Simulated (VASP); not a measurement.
CaS, 2 atoms in the cell. It takes space group I4/mmm (No. 139, tetragonal). The conventional cell has a = 4.021 Å, b = 4.021 Å, c = 5.857 Å, α = 90.00°, β = 90.00°, γ = 90.00°. Ca (site symmetry 4/mmm) has 6 S at 2.84 to 2.93 Å within 3.7 Å. S (site symmetry 4/mmm) has 6 Ca at 2.84 to 2.93 Å within 3.7 Å.  This cell differs from its parent crystal: strain +0.0300 x Voigt [1, 0, 0, 0, 0, 0].

```yaml
Program: VASP 6.6.1
Task: single point
Functional: PBEsol
Potentials_or_basis: VASP PAW PBE potentials, release 64 (Ca_sv, S)
Cutoff: 500 eV
k_mesh: 8 × 8 × 8
Occupations: gaussian, width 0.05 eV
Spin: no spin polarisation
Dipole_correction: no
Further_INCAR_settings: ALGO = Normal; EDIFF = 1e-06; NBANDS = 15
```

Potentials or basis: VASP PAW PBE potentials, release 64 (Ca_sv, S).

The run is started by

```sh
$ cat potpaw_PBE.64/Ca_sv/POTCAR potpaw_PBE.64/S/POTCAR > POTCAR
$ mpirun -np 1 vasp_std > vasp.out
```

Hardware: 1 thread of Intel(R) Xeon(R) Platinum 8259CL CPU @ 2.50GHz (Skylake/Cascade Lake) (shared host).

How long does it take, and how much memory?

Run time: 34 s on 1 thread of Intel(R) Xeon(R) Platinum 8259CL CPU @ 2.50GHz (Skylake/Cascade Lake), with other jobs on the host, peak memory 0.19 GiB. Counts: scf iterations 12, k points 59.
